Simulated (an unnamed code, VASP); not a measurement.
Two plane-wave programs on ZrSe2

```
Se Zr
1.0
     3.75641    0.00000    0.00000
    -1.87821    3.25315    0.00000
     0.00000    0.00000   21.18849
Se Zr
2 1
Direct
  0.66667 0.33333 0.42476
  0.33333 0.66667 0.57524
  0.00000 0.00000 0.50000
```

Alike in both runs: functional PBE; dispersion D3(BJ); k mesh 9 × 9 × 1; occupations gaussian, width 0.05 eV; no spin polarisation.

The unnamed code relaxed the structure, and its values are those at the end. VASP's run is a single point on that final structure, the one shown.

```csv
,VASP,unnamed code
version,VASP 6.6.1,unnamed code
potentials or method,"VASP PAW PBE potentials, release 64 (Se, Zr_sv)","scalar-relativistic, plane waves, PAW"
plane-wave cutoff (eV),400,420
valence electrons in the cell,24,44
```

```tsv
	VASP	unnamed code	unnamed code less VASP
gap on the k mesh at the Fermi level (eV)	0.40	0.40	+0.001
rms of the force components (eV/Å)	0.002	0.007	+0.0058
```

VASP's potentials hold 24 valence electrons a cell and the unnamed code's 44, so a difference there can come from the potentials and not from the codes.

Run times:

|  | unnamed code | VASP |
| --- | --- | --- |
| wall time | 7.8 s | not given |
| run on | 4 threads | 1 core |
| processor | Arm Neoverse N1 | Intel Xeon 8259CL |
| launch command | `dft run input.yaml --threads 4 --pin off --max-ram 5898MiB --backend cpu --events-out ev --progress --plain --runs-dir out` | `mpirun -np 1 vasp_std > vasp.out` |

Each run was timed once on a host shared with other jobs, which can slow it. The unnamed code's time covers its whole relaxation, of 2 steps. The unnamed code was a development build.
